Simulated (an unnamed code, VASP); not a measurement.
**Two plane-wave programs on Si3N2**

INCAR

```
SYSTEM = Si3N2
PREC = Accurate ; ENCUT = 600
EDIFF = 1E-7 ; ISMEAR = 0
SIGMA = 0.1 ; LREAL = .False.
LASPH = .True. ; NELM = 120
ALGO = Normal ; ISIF = 3
LWAVE = .False. ; LCHARG = .False.
GGA = PE ; IBRION = 2
NSW = 90 ; EDIFFG = -0.04
GGA_COMPAT = .False. ; NELMIN = 4
```

File KPOINTS:

```
Automatic mesh
0
Gamma
  4 4 4
  0 0 0
```

The input POSCAR:

```
Si3N2
1.0
    3.8911355600      0.0000000000      0.0000000000
    0.0000000000      3.8911355600      0.0000000000
    0.0000000000      0.0000000000      3.8911355600
Si N
3 2
Direct
    0.5000000000      0.0000000000      0.0000000000
    0.0000000000      0.5000000000      0.0000000000
    0.0000000000      0.0000000000      0.5000000000
    0.0000000000      0.0000000000      0.0000000000
    0.5000000000      0.5000000000      0.5000000000
```

Input for the unnamed code:

```yaml
crystal:
  lattice:
    - [3.89113556, 0.0, 0.0]
    - [0.0, 3.89113556, 0.0]
    - [0.0, 0.0, 3.89113556]
  atoms:
    - { symbol: Si, position: [0.5, 0.0, 0.0] }
    - { symbol: Si, position: [0.0, 0.5, 0.0] }
    - { symbol: Si, position: [0.0, 0.0, 0.5] }
    - { symbol: "N", position: [0.0, 0.0, 0.0] }
    - { symbol: "N", position: [0.5, 0.5, 0.5] }
basis:
  ecutwfc: 420
kpoints:
  mp_grid: { grid: [4, 4, 4] }
hamiltonian:
  xc: pbe
scf:
  occupations: { method: gaussian, width: 0.1 }
  lower_state_search: "off"
output:
  forces: true
  stress: true
  eigenvalues: true
relax:
  adjacent_minimum: "off"
  f_tol: 0.04
  max_steps: 70
  cell: { stress_tol: 0.4 }
```

Alike in both runs: task relaxation of cell and atoms; functional PBE; k mesh 4 × 4 × 4; occupations gaussian, width 0.1 eV; no spin polarisation.

|  | VASP | unnamed code |
| --- | --- | --- |
| version | VASP 6.6.1 | unnamed code |
| potentials or method | VASP PAW PBE potentials, release 64 (Si, N) | scalar-relativistic, plane waves, PAW |
| plane-wave cutoff (eV) | 600 | 420 |
| valence electrons in the cell | 22 | 22 |

VASP gave:

| Property | Result |
| --- | --- |
| gap on the k mesh at the Fermi level, each at its own relaxed structure (eV) | none |
| relaxed volume (Å³/atom) | 13.30 |
| relaxed length of the cell vector where the two differ most in proportion (Å) | 4.051 |

Problem. Which values does the unnamed code return?

Solution. gap on the k mesh at the Fermi level, each at its own relaxed structure (eV): none; relaxed volume (Å³/atom): 13.28; relaxed length of the cell vector where the two differ most in proportion (Å): 4.050.

A gap of «none» marks a metal or a gap that the smearing closes.

The k mesh is coarse, so the values compare programs but aren't converged.

How long it took:

- unnamed code: 2.1 s of wall time on 1 thread of an AMD EPYC 9R45 (Zen 5), started by `dft run input.yaml --threads 1 --pin off --max-ram 2560MiB --backend cpu --events-out ev --progress --plain --runs-dir out`.

Each time is that of a single run on a host shared with other jobs, which can slow it. The unnamed code's time covers its whole relaxation, of 7 steps. The unnamed code was a development build. These times show the scale of the cost.
